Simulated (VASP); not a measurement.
**GaSb: elastic constants with LDA**

GaSb:

```
Ga Sb
1.0
     0.00000    2.92604    2.92604
     2.92604    0.00000    2.92604
     2.92604    2.92604    0.00000
Ga Sb
1 1
Direct
  0.00000 0.00000 0.00000
  0.75000 0.75000 0.75000
```

```
Program                   : VASP 6.6.1
Task                      : elastic constants
Functional                : LDA
Potentials or basis       : VASP PAW LDA potentials, release 64 (Ga_d, Sb)
Cutoff                    : 600 eV
k mesh                    : 14 × 14 × 14
Occupations               : fermi-dirac, width 0.1 eV
Spin                      : no spin polarisation
Dipole correction         : no
Ions in elastic constants : relaxed
Further INCAR settings    : ALGO = Normal; EDIFF = 1e-08; IBRION = 6; POTIM = 0.015; NSW = 1; ISIF = 3
```

```
Elastic constants C11, C12, C44                         : 119, 73, 46 GPa
Voigt bulk modulus                                      : 88 GPa
Highest phonon frequency at Γ, LO-TO splitting left out : 256 cm⁻¹
```

Phonon frequencies in cm⁻¹ (negative: imaginary):
| q point | frequencies |
| --- | --- |
| (0.000, 0.000, 0.000) | 0 0 0 256 256 256 |

Elastic tensor in Voigt notation (GPa, in the Cartesian axes of the cell as first typed):
```
119  73  73   0   0   0
 73 119  73   0   0   0
 73  73 119   0   0   0
  0   0   0  46   0   0
  0   0   0   0  46   0
  0   0   0   0   0  46
```

Clamped-ion elastic tensor (GPa):
```
119  73  73   0   0   0
 73 119  73   0   0   0
 73  73 119   0   0   0
  0   0   0  87   0   0
  0   0   0   0  87   0
  0   0   0   0   0  87
```

It took 27 min on 1 thread of Intel(R) Xeon(R) 6975P-C (Granite Rapids) (shared host), peak memory 1 GiB.

On the elastic constants: the cell is under a pressure of 7.3 GPa, the mean of the first three numbers on OUTCAR's first "in kB" line. By the convention of its IBRION = 6 tables, VASP leaves the pressure out of the nine constants of the upper-left block (C11, C12, …, C33). The slopes of stress against strain, which give the moduli and decide stability, include it. So 7.3 GPa was added to those nine, and the others, such as C44, are unchanged. That makes C11 119 GPa in place of 112, and the Voigt bulk modulus 88 GPa in place of 81.

Caveat: the cell is under stress, which shifts elastic constants.
